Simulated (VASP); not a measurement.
# TiN (Fm-3m) in VASP: vibrations by perturbation theory with PBEsol

Aim: the vibrations by perturbation theory of TiN with PBEsol.

Program: VASP 6.6.1. These are calculated values, not measurements. Logs are shortened: lines on timing, memory, paths and dates and some standing lists are left out, and cuts for length are marked.

**1. The cell of the first run**

It takes space group Fm-3m (No. 225, cubic). Conventional cell: a = 4.204 Å, b = 4.204 Å, c = 4.204 Å, α = 90.00°, β = 90.00°, γ = 90.00°. Ti (site symmetry m-3m) has 6 N at 2.10 Å within 2.8 Å. Within 2.8 Å of N (site symmetry m-3m) lie 6 Ti at 2.10 Å.

**2. Vibrations by perturbation theory, PBEsol**

INCAR

```
SYSTEM = TiN
ALGO = Normal
EDIFF = 1E-8
ENCUT = 600
GGA = PS
GGA_COMPAT = .FALSE.
IBRION = 8
ISIF = 2
ISMEAR = -1
LASPH = .TRUE.
LCHARG = .FALSE.
LREAL = .FALSE.
LWAVE = .FALSE.
NBANDS = 16
NELM = 120
NSW = 1
PREC = Accurate
SIGMA = 0.1
```

KPOINTS

```
k-points
0
G
  12 12 12
  0 0 0
```

POSCAR

```
TiN
1.0
    0.0000000000      2.1022420814      2.1022420814
    2.1022420814      0.0000000000      2.1022420814
    2.1022420814      2.1022420814      0.0000000000
Ti N
1 1
Direct
    0.0000000000      0.0000000000      0.0000000000
    0.5000000000      0.5000000000      0.5000000000
```

Potentials or basis: VASP PAW PBE potentials, release 64 (Ti_sv, N).

Command:

```
> cat potpaw_PBE.64/Ti_sv/POTCAR potpaw_PBE.64/N/POTCAR > POTCAR
> mpirun -np 1 vasp_std > vasp.out
```

OUTCAR:

```text
SYSTEM = TiN
   EDIFF = 1E-8
   ENCUT = 600
   GGA = PS
   IBRION = 8
   ISIF = 2
   ISMEAR = -1
   LASPH = .TRUE.
   LREAL = .FALSE.
   NELM = 120
   NSW = 1
   PREC = Accurate

 ion  position               nearest neighbor table
   1  0.000  0.000  0.000-   2 2.10   2 2.10   2 2.10   2 2.10   2 2.10   2 2.10
   2  0.500  0.500  0.500-   1 2.10   1 2.10   1 2.10   1 2.10   1 2.10   1 2.10

  LATTYP: Found a face centered cubic cell.
 ALAT       =     4.2044841628

  Lattice vectors:

 A1 = (   0.0000000000,   2.1022420814,   2.1022420814)
 A2 = (   2.1022420814,   0.0000000000,   2.1022420814)
 A3 = (   2.1022420814,   2.1022420814,   0.0000000000)

Analysis of symmetry for initial positions (statically):
=====================================================================
 Subroutine PRICEL returns:
 Original cell was already a primitive cell.

 Routine SETGRP: Setting up the symmetry group for a
 face centered cubic supercell.

 Subroutine GETGRP returns: Found 48 space group operations
 (whereof 48 operations were pure point group operations)
 out of a pool of 48 trial point group operations.

The static configuration has the point symmetry O_h .

Analysis of symmetry for dynamics (positions and initial velocities):
=====================================================================
 Subroutine PRICEL returns:
 Original cell was already a primitive cell.

 Routine SETGRP: Setting up the symmetry group for a
 face centered cubic supercell.

 Subroutine GETGRP returns: Found 48 space group operations
 (whereof 48 operations were pure point group operations)
 out of a pool of 48 trial point group operations.

The dynamic configuration has the point symmetry O_h .

 Subroutine INISYM returns: Found 48 space group operations
 (whereof 48 operations are pure point group operations),
 and found     1 'primitive' translations

----------------------------------------------------------------------------------------

                                     Primitive cell

  volume of cell :      18.5814

  direct lattice vectors                    reciprocal lattice vectors
     0.000000000  2.102242081  2.102242081    -0.237841305  0.237841305  0.237841305
     2.102242081  0.000000000  2.102242081     0.237841305 -0.237841305  0.237841305
     2.102242081  2.102242081  0.000000000     0.237841305  0.237841305 -0.237841305

  length of vectors
     2.973019263  2.973019263  2.973019263     0.411953224  0.411953224  0.411953224

  position of ions in fractional coordinates (direct lattice)
     0.000000000  0.000000000  0.000000000
     0.500000000  0.500000000  0.500000000

  ion indices of the primitive-cell ions
   primitive index   ion index
                 1           1
                 2           2

----------------------------------------------------------------------------------------

 KPOINTS: k-points

Automatic generation of k-mesh.
 Grid dimensions read from file:
 generate k-points for:   12   12   12

 Generating k-lattice:

  Cartesian coordinates                     Fractional coordinates (reciprocal lattice)
    -0.019820109  0.019820109  0.019820109     0.083333333  0.000000000  0.000000000
     0.019820109 -0.019820109  0.019820109     0.000000000  0.083333333  0.000000000
     0.019820109  0.019820109 -0.019820109     0.000000000  0.000000000  0.083333333

  Length of vectors
     0.034329435  0.034329435  0.034329435

  Shift w.r.t. Gamma in fractional coordinates (k-lattice)
     0.000000000  0.000000000  0.000000000

 Subroutine IBZKPT returns following result:
 ===========================================

 Found     72 irreducible k-points:

 Following reciprocal coordinates:
            Coordinates               Weight
  0.000000  0.000000  0.000000      1.000000
  0.083333  0.000000  0.000000      8.000000
  0.166667  0.000000  0.000000      8.000000
  0.250000  0.000000  0.000000      8.000000
  0.333333  0.000000  0.000000      8.000000
  0.416667  0.000000  0.000000      8.000000
[... 16 lines left out ...]
  0.500000  0.166667  0.000000     24.000000
 -0.416667  0.166667  0.000000     24.000000
 [... further k-points ...]
   k-points           NKPTS =     72   k-points in BZ     NKDIM =     72   number of bands    NBANDS=     16
   number of dos      NEDOS =    301   number of ions     NIONS =      2
   total plane-waves  NPLWV =  13824
   dimension x,y,z NGX =    24 NGY =   24 NGZ =   24
   dimension x,y,z NGXF=    48 NGYF=   48 NGZF=   48
   ions per type =               1   1
   NGX,Y,Z   is equivalent  to a cutoff of  13.42, 13.42, 13.42 a.u.
   NGXF,Y,Z  is equivalent  to a cutoff of  26.84, 26.84, 26.84 a.u.
 SYSTEM =  TiN
   PREC   = accura    normal or accurate (medium, high low for compatibility)
   ISTART =      0    job   : 0-new  1-cont  2-samecut
   ICHARG =      2    charge: 1-file 2-atom 10-const
   ISPIN  =      1    spin polarized calculation?
   LNONCOLLINEAR =      F non collinear calculations
   LSORBIT =      F    spin-orbit coupling
   LASPH  =      T    aspherical Exc in radial PAW
   ENCUT  =  600.0 eV  44.10 Ry    6.64 a.u.   5.94  5.94  5.94*2*pi/ulx,y,z
   NELM   =    120;   NELMIN=  2; NELMDL= -5     # of ELM steps
   EDIFF  = 0.1E-07   stopping-criterion for ELM
   LREAL  =      F    real-space projection
   EDIFFG = 0.1E-06   stopping-criterion for IOM
   NSW    =      1    number of steps for IOM
   IBRION =      8    ionic relax: 0-MD 1-quasi-New 2-CG
   NFREE  =      0    steps in history (QN), initial steepest desc. (CG)
   ISIF   =      2    stress and relaxation
   ISYM   =      2    0-nonsym 1-usesym 2-fastsym
   POTIM  = 0.5000    time-step for ionic-motion
   TEBEG  =    0.0;   TEEND  =   0.0 temperature during run
   PSTRESS=    0.0 pullay stress
   NELECT =      17.0000    total number of electrons
   NUPDOWN=      -1.0000    fix difference up-down
   EMIN   =  10.00;   EMAX   =-10.00  energy-range for DOS
   EFERMI =   0.00;   METHOD = LEGACY
   ISMEAR =    -1;   SIGMA  =   0.10  broadening in eV -4-tet -1-fermi 0-gaus
   EFERMI_NEDOS =   21; number of points for ismear=-14 and -15
   IALGO  =     38    algorithm
   IMIX   =      4    mixing-type and parameters
     AMIX     =   0.40;   BMIX     =  1.00
     AMIX_MAG =   1.60;   BMIX_MAG =  1.00
  volume/ion in A,a.u.               =       9.29        62.70
  Fermi-wavevector in a.u.,A,eV,Ry     =   1.589273  3.003290 34.365427  2.525788
  Thomas-Fermi vector in A             =   2.688148
   LORBIT       =      0    0 simple, 1 ext, 2 COOP (PROOUT), +10 PAW based schemes
   GGA     = PS    functional components
   LHFCALC =     F    Hartree Fock is set to
   AEXX    =    0.0000 exact exchange contribution
   IVDW    =     0    specifies the selected vdW correction
   LEPSILON=     F    determine dielectric tensor
   LRPA    =     F    only Hartree local field effects (RPA)
 non-spin polarized calculation
  energy-cutoff  :      600.00
  volume of cell :       18.58
 maximum number of plane-waves:       636
   NGX = 11   NGY = 11   NGZ = 11

--------------------------------------- Ionic step        1  -------------------------------------------

 number of electron      16.9999998 magnetization

 Free energy of the ion-electron system (eV)
  ---------------------------------------------------
  ext. energy  EPLUGINS =         0.00000000
  ---------------------------------------------------
  free energy    TOTEN  =       -20.79603266 eV

  energy without entropy =      -20.77053749  energy(sigma->0) =      -20.78328508

 E-fermi :  11.6385     XC(G=0): -13.3694

 val. band max:       11.6156442257   @ k =   0.1667   0.0000   0.0000
 cond. band min:      11.6608065335   @ k =   0.0833   0.0833   0.0000
 fundamental gap:      0.0451623078
 Fermi energy:        11.6385470283

 k-point     1 :       0.0000    0.0000    0.0000
  band No.  band energies     occupation
      1     -45.9001      2.00000
      2     -21.9598      2.00000
      3     -21.9598      2.00000
      4     -21.9598      2.00000
      5      -5.5300      2.00000
      6       9.6211      2.00000
[... 433 lines left out ...]
      3     -22.1479      2.00000
      4     -22.0468      2.00000
      5      -3.1388      2.00000
      6       4.0043      2.00000
[... 8 lines left out ...]
     15      24.8711      0.00000
     16      25.9342      0.00000

 [... further k-points ...]

------------------------ aborting loop because EDIFF is reached ----------------------------------------

  FORCE on cell =-STRESS in cart. coord.  units (eV):
  Direction    XX          YY          ZZ          XY          YZ          ZX
  --------------------------------------------------------------------------------------
  -------------------------------------------------------------------------------------
  Total        0.0432848      0.0432848      0.0432848      0.0000000      0.0000000      0.0000000
  in kB        3.7322265      3.7322265      3.7322265      0.0000000      0.0000000      0.0000000
  external PRESSURE =       3.7322265 kB  Pullay stress =       0.0000000 kB

 VOLUME and BASIS-vectors are now :
 -----------------------------------------------------------------------------
  energy-cutoff  :      600.00
  volume of cell :       18.58
      direct lattice vectors                 reciprocal lattice vectors
     0.000000000  2.102242081  2.102242081    -0.237841305  0.237841305  0.237841305
     2.102242081  0.000000000  2.102242081     0.237841305 -0.237841305  0.237841305
     2.102242081  2.102242081  0.000000000     0.237841305  0.237841305 -0.237841305

 POSITION                                       TOTAL-FORCE (eV/Angst)
 -----------------------------------------------------------------------------------
      0.00000      0.00000      0.00000         0.000000      0.000000      0.000000
      2.10224      2.10224      2.10224        -0.000000     -0.000000     -0.000000
 -----------------------------------------------------------------------------------
    total drift:                                0.000000     -0.000000     -0.000000

  FREE ENERGIE OF THE ION-ELECTRON SYSTEM (eV)
  ---------------------------------------------------
  free  energy   TOTEN  =       -20.7960326637 eV

  energy  without entropy=      -20.7705374873  energy(sigma->0) =      -20.78328508

[... ionic steps 2 to 3 ...]

--------------------------------------- Ionic step        4  -------------------------------------------

------------------------ aborting loop because EDIFF is reached ----------------------------------------

[... ionic steps 5 to 6 ...]

--------------------------------------- Ionic step        7  -------------------------------------------

 Free energy of the ion-electron system (eV)
  ---------------------------------------------------
  ---------------------------------------------------
  free energy    TOTEN  =        -0.23091977 eV

  energy without entropy =       -0.23091977

------------------------ aborting loop because EDIFF is reached ----------------------------------------

 INTERNAL STRAIN TENSOR  FOR ION    2  DIRECTION 1   (eV/Angst):
 -----------------------------------------------------------------------------
     0.02250  0.00000 -0.00000
    -0.00000 -0.01129 -0.00000
    -0.00000 -0.00000 -0.01129

 INTERNAL STRAIN TENSOR FOR ION    2 for displacements in x,y,z  (eV/Angst):
          X           Y           Z          XY          YZ          ZX
  --------------------------------------------------------------------------------
  x     0.00000     0.00000     0.00000     0.00000     0.00000     0.00000
  y     0.00000     0.00000     0.00000     0.00000     0.00000     0.00000
  z     0.00000     0.00000     0.00000     0.00000     0.00000     0.00000

 SECOND DERIVATIVES (NOT SYMMETRIZED)
 ------------------------------------
               1X          1Y          1Z          2X          2Y          2Z
  1X   -11.341280    0.000000    0.000000   11.341280    0.000000    0.000000
  1Y     0.000000  -11.341280    0.000000    0.000000   11.341280    0.000000
  1Z     0.000000    0.000000  -11.341280    0.000000    0.000000   11.341280
  2X    11.349104    0.000000    0.000000  -11.349104    0.000000    0.000000
  2Y     0.000000   11.349104    0.000000    0.000000  -11.349104    0.000000
  2Z     0.000000    0.000000   11.349104    0.000000    0.000000  -11.349104

 Eigenvectors and eigenvalues of the dynamical matrix
 ----------------------------------------------------

   1 f  =   15.999990 THz   100.530902 2PiTHz  533.702216 cm-1    66.170612 meV
             X         Y         Z           dx          dy          dz
      0.000000  0.000000  0.000000    -0.475538    0.000000    0.000000
      2.102242  2.102242  2.102242     0.879695    0.000000    0.000000
[... 21 lines left out ...]
   6 f/i=    0.002308 THz     0.014502 2PiTHz    0.076990 cm-1     0.009546 meV
             X         Y         Z           dx          dy          dz
      0.000000  0.000000  0.000000     0.000000    0.000000    0.879695
      2.102242  2.102242  2.102242     0.000000    0.000000    0.475538

--------------------------------------------------------------------------------------------------------

 ELASTIC MODULI CONTR FROM IONIC RELAXATION (kBar)
 Direction    XX          YY          ZZ          XY          YZ          ZX
 --------------------------------------------------------------------------------
 XX           0.0000      0.0000      0.0000      0.0000      0.0000      0.0000
 YY           0.0000      0.0000      0.0000      0.0000      0.0000      0.0000
 ZZ           0.0000      0.0000      0.0000      0.0000      0.0000      0.0000
 XY           0.0000      0.0000      0.0000      0.0000      0.0000      0.0000
 YZ           0.0000      0.0000      0.0000      0.0000      0.0000      0.0000
 ZX           0.0000      0.0000      0.0000      0.0000      0.0000      0.0000
 --------------------------------------------------------------------------------
```

Wall time 3.3 min (1 thread of Intel Xeon (Emerald Rapids), shared host); peak memory 0.26 GiB.

Results:

* Highest phonon frequency at Γ: 534 cm⁻¹

Phonon frequencies in cm⁻¹ (negative: imaginary):
| q point | frequencies |
| --- | --- |
| (0.000, 0.000, 0.000) | 0 0 0 534 534 534 |

Caveat: the PAW data sets were made with another functional, which shifts forces and pressure a little.
